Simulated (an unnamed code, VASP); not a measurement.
C in VASP and in the unnamed code

The input INCAR:

```
PREC = Accurate ; ENCUT = 520
EDIFF = 1E-6 ; ISMEAR = -1
SIGMA = 0.05 ; LREAL = False
LASPH = True ; NELM = 120
ALGO = Normal ; ISIF = 2
LWAVE = False ; LCHARG = False
GGA = PE ; NBANDS = 11
GGA_COMPAT = False ; NELMDL = -8
```

File KPOINTS:

```
regular mesh
0
Gamma
  19 19 1
```

The input POSCAR:

```
C
1.0
    2.4562275060      0.0000000000      0.0000000000
   -1.2281137530      2.1271554177      0.0000000000
    0.0000000000      0.0000000000     15.0001609735
C
2
Direct
    0.6666666700      0.3333333300      0.5000053700
    0.0000000000      0.0000000000      0.5006612895
```

Input for the unnamed code:

```yaml
crystal:
  lattice:
    - [2.456227506, 0.0, 0.0]
    - [-1.228113753, 2.1271554177, 0.0]
    - [0.0, 0.0, 15.0001609735]
  atoms:
    - { symbol: C, position: [0.66666667, 0.33333333, 0.50000537] }
    - { symbol: C, position: [0.0, 0.0, 0.5006612895] }
hamiltonian:
  xc: pbe
  pseudopotentials:
    kind: all_electron
    lapw: { basis_error: 0.0001, muffin_tin_radii: { C: 0.619 } }
kpoints:
  mp_grid: { grid: [19, 19, 1] }
scf:
  occupations: { method: fermi_dirac, width: 0.05 }
  convergence: { dr2_threshold: 1.0e-09 }
output:
  eigenvalues: true
  forces: true
```

Alike in both runs: task single point; functional PBE; k mesh 19 × 19 × 1; occupations fermi-dirac, width 0.05 eV; no spin polarisation.

```csv
,VASP,unnamed code
version,VASP 6.6.1,unnamed code
potentials or method,"VASP PAW PBE potentials, release 64 (C), cutoff 520 eV","all-electron LAPW, scalar-relativistic"
```

The unnamed code gave:

```
gap on the k mesh at the Fermi level (eV) : 1.04
least direct gap on the mesh (eV)         : 1.04
rms of the force components (eV/Å)        : 0.096
```

Problem. What did VASP give for the same quantities?

Solution. gap on the k mesh at the Fermi level (eV): 1.04; least direct gap on the mesh (eV): 1.04; rms of the force components (eV/Å): 0.095.

Atom by atom the forces differ by 0.001 eV/Å (rms over components). The unnamed code ran all-electron here, and VASP with PAW potentials.

Run times:

|  | VASP | unnamed code |
| --- | --- | --- |
| wall time | not given | 30 s |
| run on | 1 core | 2 threads |
| processor | Intel Xeon 8259CL | Intel Xeon at 2.7 GHz |
| launch command | `mpirun -np 1 vasp_std > vasp.out` | `dft run input.yaml --threads 2 --pin off --max-ram 5120MiB --backend cpu --events-out ev --progress --plain --runs-dir out` |

Each run was timed once on a shared host, so it is rough. A run may also have computed things that aren't shown. The unnamed code was a development build.
